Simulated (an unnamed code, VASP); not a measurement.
One calculation of Ag2O3, two programs

```
Ag O
1.0
     4.92035    0.00000    0.00000
     0.00000    4.92035    0.00000
     0.00000    0.00000    4.92035
Ag O
4 6
Cartesian
  1.2301 1.2301 1.2301
  1.2301 3.6903 3.6903
  3.6903 3.6903 1.2301
  3.6903 1.2301 3.6903
  2.4602 0.0000 0.0000
  2.4602 0.0000 2.4602
  0.0000 2.4602 0.0000
  2.4602 2.4602 0.0000
  0.0000 2.4602 2.4602
  0.0000 0.0000 2.4602
```

Alike in both runs: functional r2SCAN; k mesh 7 × 7 × 7; occupations fermi-dirac, width 0.1 eV; no spin polarisation.

The unnamed code relaxed the structure, and its values are those at the end. VASP's run is a single point on that final structure, the one shown.

|  | VASP | unnamed code |
| --- | --- | --- |
| version | VASP 6.6.1 | unnamed code |
| potentials or method | VASP PAW PBE potentials, release 64 (Ag, O) | PAW plane waves |
| plane-wave cutoff (eV) | 520 | 500 |
| valence electrons in the cell | 80 | 112 |

The unnamed code gave:

| Item | Value |
| --- | --- |
| pressure (GPa) | 10.7 |

Q: What did VASP give for the same quantities?

A: Pressure (GPa): 10.8.

VASP's potentials were made for PBE, not for r2SCAN. VASP's potentials hold 80 valence electrons a cell and the unnamed code's 112, so a difference there can come from the potentials and not from the codes. The unnamed code's warnings: stress scf threshold loose.

Time and hardware:

|  | unnamed code | VASP |
| --- | --- | --- |
| wall time | 25 s | not given |
| run on | 4 threads | 1 core |
| processor | Intel Xeon Platinum 8259CL (Skylake/Cascade Lake) | Intel Xeon 8259CL |
| launch command | `dft run input.yaml --threads 4 --pin off --max-ram 10240MiB --backend cpu --events-out ev --progress --plain --runs-dir out` | `mpirun -np 1 vasp_std > vasp.out` |

Each run was timed once on a host shared with other jobs, which can slow it. The unnamed code's time covers its whole relaxation. The unnamed code was a development build.
